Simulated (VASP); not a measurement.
# NaI (Immm) in VASP: single point with PBE

Aim: the single point of NaI with PBE.

Program: VASP 6.6.1. These are calculated values, not measurements. Logs are shortened: lines on timing, memory, paths and dates and some standing lists are left out, and cuts for length are marked.

**1. The cell of the first run**

Symmetry: Immm, No. 71, orthorhombic system. The conventional cell has a = 4.543 Å, b = 4.611 Å, c = 6.473 Å, α = 90.00°, β = 90.00°, γ = 90.00°. Na (site symmetry mmm) has 6 I at 3.24 Å within 4.3 Å. I (site symmetry mmm) has 6 Na at 3.24 Å within 4.3 Å.

**2. Single point, PBE**

Contents of INCAR:

```
ALGO = Normal
EDIFF = 1E-6
ENCUT = 500
GGA = PE
GGA_COMPAT = F
ISIF = 2
ISMEAR = 0
ISYM = 0
LASPH = T
LCHARG = T
LELF = T
LREAL = F
LVHAR = T
LWAVE = F
NBANDS = 14
NELM = 120
PREC = Accurate
SIGMA = 0.05
```

Contents of KPOINTS:

```
k-points
0
Gamma
  6 6 6
```

Contents of POSCAR:

```
NaI
1.0
    0.0242730000      3.2364000000      3.2364000000
    3.2606730000      0.0000000000      3.2606730000
    3.2364000000      3.2364000000      0.0242730000
Na I
1 1
Direct
    0.0000000000      0.0000000000      0.0000000000
    0.5000000000      0.5000000000      0.5000000000
```

Potentials or basis: VASP PAW PBE potentials, release 64 (Na_pv, I).

Launch:

```sh
$ cat potpaw_PBE.64/Na_pv/POTCAR potpaw_PBE.64/I/POTCAR > POTCAR
$ mpirun -np 1 vasp_std > vasp.out
```

OUTCAR:

```text
EDIFF = 1E-6
   ENCUT = 500
   GGA = PE
   ISIF = 2
   ISMEAR = 0
   ISYM = 0
   LASPH = T
   LREAL = F
   NELM = 120
   PREC = Accurate

 ion  position               nearest neighbor table
   1  0.000  0.000  0.000-
   2  0.500  0.500  0.500-

IMPORTANT INFORMATION: All symmetrisations will be switched off!
NOSYMM: (Re-)initialisation of all symmetry stuff for point group C_1.

----------------------------------------------------------------------------------------

                                     Primitive cell

  volume of cell :      67.7941

  direct lattice vectors                    reciprocal lattice vectors
     0.024273000  3.236400000  3.236400000    -0.155660097  0.154492646  0.155660097
     3.260673000  0.000000000  3.260673000     0.153342577 -0.154492646  0.153342577
     3.236400000  3.236400000  0.024273000     0.155660097  0.154492646 -0.155660097

  length of vectors
     4.577025136  4.611287979  4.577025136     0.268938858  0.266262783  0.268938858

  position of ions in fractional coordinates (direct lattice)
     0.000000000  0.000000000  0.000000000
     0.500000000  0.500000000  0.500000000

  ion indices of the primitive-cell ions
   primitive index   ion index
                 1           1
                 2           2

----------------------------------------------------------------------------------------

 KPOINTS: k-points

Automatic generation of k-mesh.
 Grid dimensions read from file:
 generate k-points for:    6    6    6

 Generating k-lattice:

  Cartesian coordinates                     Fractional coordinates (reciprocal lattice)
    -0.025943349  0.025748774  0.025943349     0.166666667  0.000000000  0.000000000
     0.025557096 -0.025748774  0.025557096    -0.000000000  0.166666667 -0.000000000
     0.025943349  0.025748774 -0.025943349     0.000000000  0.000000000  0.166666667

  Length of vectors
     0.044823143  0.044377130  0.044823143

  Shift w.r.t. Gamma in fractional coordinates (k-lattice)
     0.000000000  0.000000000  0.000000000

 Subroutine IBZKPT returns following result:
 ===========================================

 Found    112 irreducible k-points:

 Following reciprocal coordinates:
            Coordinates               Weight
  0.000000  0.000000  0.000000      1.000000
  0.166667  0.000000  0.000000      2.000000
  0.000000  0.000000 -0.166667      2.000000
  0.333333  0.000000  0.000000      2.000000
  0.000000  0.000000 -0.333333      2.000000
  0.500000  0.000000 -0.000000      1.000000
[... 47 lines left out ...]
   PSTRESS=    0.0 pullay stress
   NELECT =      14.0000    total number of electrons
   NUPDOWN=      -1.0000    fix difference up-down
   EMIN   =  10.00;   EMAX   =-10.00  energy-range for DOS
   EFERMI =   0.00;   METHOD = LEGACY
   ISMEAR =     0;   SIGMA  =   0.05  broadening in eV -4-tet -1-fermi 0-gaus
   EFERMI_NEDOS =   21; number of points for ismear=-14 and -15
   IALGO  =     38    algorithm
   IMIX   =      4    mixing-type and parameters
     AMIX     =   0.40;   BMIX     =  1.00
     AMIX_MAG =   1.60;   BMIX_MAG =  1.00
  volume/ion in A,a.u.               =      33.90       228.75
  Fermi-wavevector in a.u.,A,eV,Ry     =   0.967654  1.828601 12.739875  0.936354
  Thomas-Fermi vector in A             =   2.097558
   LORBIT       =      0    0 simple, 1 ext, 2 COOP (PROOUT), +10 PAW based schemes
   GGA     = PE    functional components
   LHFCALC =     F    Hartree Fock is set to
   AEXX    =    0.0000 exact exchange contribution
   IVDW    =     0    specifies the selected vdW correction
   LEPSILON=     F    determine dielectric tensor
   LRPA    =     F    only Hartree local field effects (RPA)
 non-spin polarized calculation
 Gauss-broadening in eV      SIGMA  =   0.05
  energy-cutoff  :      500.00
  volume of cell :       67.79
 maximum number of plane-waves:      1741
 NGX is ok and might be reduce to    36

 number of electron      13.9999994 magnetization

 Free energy of the ion-electron system (eV)
  ---------------------------------------------------
  ext. energy  EPLUGINS =         0.00000000
  ---------------------------------------------------
  free energy    TOTEN  =        -5.38452843 eV

  energy without entropy =       -5.38452843  energy(sigma->0) =       -5.38452843

 E-fermi :   1.1241     XC(G=0):  -7.7051

 val. band max:        0.8402745364   @ k =   0.0000   0.0000   0.0000
 cond. band min:       4.4466574401   @ k =   0.0000   0.0000   0.0000
 fundamental gap:      3.6063829037
 Fermi energy:         1.1240595494

 k-point     1 :       0.0000    0.0000    0.0000
  band No.  band energies     occupation
      1     -21.6337      2.00000
      2     -21.6329      2.00000
      3     -21.6322      2.00000
      4     -10.2105      2.00000
      5       0.7751      2.00000
      6       0.8067      2.00000
      7       0.8403      2.00000
      8       4.4467      0.00000
      9       8.6528      0.00000
     10       8.7378      0.00000
     11       8.8223      0.00000
     12      10.5552      0.00000
     13      10.5571      0.00000
     14      11.2413      0.00000
[... 377 lines left out ...]
      1     -21.6356      2.00000
      2     -21.6339      2.00000
      3     -21.6327      2.00000
      4     -10.0358      2.00000
      5      -0.4592      2.00000
      6       0.3342      2.00000
      7       0.6914      2.00000
      8       6.1743      0.00000
      9       7.9283      0.00000
     10       8.4186      0.00000
     11       9.0530      0.00000
     12       9.4664      0.00000
     13      11.4287      0.00000
     14      12.7798      0.00000

 [... further k-points ...]

------------------------ aborting loop because EDIFF is reached ----------------------------------------

  FORCE on cell =-STRESS in cart. coord.  units (eV):
  Direction    XX          YY          ZZ          XY          YZ          ZX
  --------------------------------------------------------------------------------------
  -------------------------------------------------------------------------------------
  Total        0.1854607      0.1840262      0.1854579     -0.0000121     -0.0000123     -0.0456473
  in kB        4.3829890      4.3490880      4.3829228     -0.0002851     -0.0002897     -1.0787820
  external PRESSURE =       4.3716666 kB  Pullay stress =       0.0000000 kB

 VOLUME and BASIS-vectors are now :
 -----------------------------------------------------------------------------
  energy-cutoff  :      500.00
  volume of cell :       67.79
      direct lattice vectors                 reciprocal lattice vectors
     0.024273000  3.236400000  3.236400000    -0.155660097  0.154492646  0.155660097
     3.260673000  0.000000000  3.260673000     0.153342577 -0.154492646  0.153342577
     3.236400000  3.236400000  0.024273000     0.155660097  0.154492646 -0.155660097

 POSITION                                       TOTAL-FORCE (eV/Angst)
 -----------------------------------------------------------------------------------
      0.00000      0.00000      0.00000        -0.000001     -0.000001     -0.000000
      3.26067      3.23640      3.26067         0.000001      0.000001      0.000000
 -----------------------------------------------------------------------------------
    total drift:                               -0.000001     -0.000001      0.000001

  FREE ENERGIE OF THE ION-ELECTRON SYSTEM (eV)
  ---------------------------------------------------
  free  energy   TOTEN  =        -5.3845284334 eV

  energy  without entropy=       -5.3845284334  energy(sigma->0) =       -5.38452843
```

OSZICAR:

```text
N       E                     dE             d eps       ncg     rms          rms(c)
DAV:   1     0.820120347684E+02    0.82012E+02   -0.64919E+03  3150   0.866E+02
DAV:   2     0.835565314871E+00   -0.81176E+02   -0.75730E+02  3340   0.217E+02
DAV:   3    -0.530194589972E+01   -0.61375E+01   -0.61031E+01  4042   0.587E+01
DAV:   4    -0.544933912368E+01   -0.14739E+00   -0.14736E+00  4116   0.943E+00
DAV:   5    -0.545234501720E+01   -0.30059E-02   -0.30058E-02  4220   0.127E+00    0.162E+00
DAV:   6    -0.539111896725E+01    0.61226E-01   -0.70855E-02  3718   0.154E+00    0.110E+00
DAV:   7    -0.538247502759E+01    0.86439E-02   -0.64877E-02  4024   0.130E+00    0.611E-01
DAV:   8    -0.538455278368E+01   -0.20778E-02   -0.53438E-03  3574   0.577E-01    0.180E-01
DAV:   9    -0.538451395016E+01    0.38834E-04   -0.21013E-04  3946   0.125E-01    0.392E-02
DAV:  10    -0.538452754805E+01   -0.13598E-04   -0.35942E-05  3826   0.599E-02    0.106E-02
DAV:  11    -0.538452843340E+01   -0.88535E-06   -0.40055E-06  4018   0.190E-02
   1 F= -.53845284E+01 E0= -.53845284E+01  d E =-.133629E-17
```

stdout:

```text
POSCAR found type information on POSCAR NaI
 POSCAR found :  2 types and       2 ions
 scaLAPACK will be used
 LDA part: xc-table for (Slater+PW92), standard interpolation
 POSCAR, INCAR and KPOINTS ok, starting setup
 FFT: planning ... GRIDC
 FFT: planning ... GRID_SOFT
 FFT: planning ... GRID
 WAVECAR not read
 entering main loop
```

Run time: 2.1 min. Hardware: 1 thread of Intel Xeon 8481C, shared host; peak memory 0.26 GiB.

Results:

| Property | Result |
| --- | --- |
| Free energy | -5.3845 eV |
| Pressure | 0.4 GPa |
| Band gap on the k mesh | 3.61 eV |

Levels at points of the mesh, in eV from the valence-band top:
```csv
k point,band 5,band 6,band 7,band 8,band 9,band 10
"(0.00, 0.00, 0.00)",-0.07,-0.03,0.00,3.61,7.81,7.90
"(0.50, 0.00, 0.00)",-2.21,-0.35,-0.32,5.04,7.34,7.41
"(0.00, 0.00, 0.50)",-2.21,-0.35,-0.32,5.04,7.34,7.41
"(0.00, 0.50, 0.00)",-2.22,-0.31,-0.28,5.08,7.41,7.49
"(0.50, 0.50, 0.50)",-2.22,-0.31,-0.28,5.08,7.41,7.49
"(0.50, 0.50, 0.00)",-1.93,-0.78,-0.78,4.46,5.52,9.83
"(0.00, 0.50, 0.50)",-1.93,-0.78,-0.78,4.46,5.52,9.83
"(0.50, 0.00, 0.50)",-1.93,-0.82,-0.73,4.46,5.53,9.84
```

Caveat: spin-orbit coupling is left out, which moves the levels of the heavy elements. A hybrid or GW would open this gap; PBE tends to underestimate it.
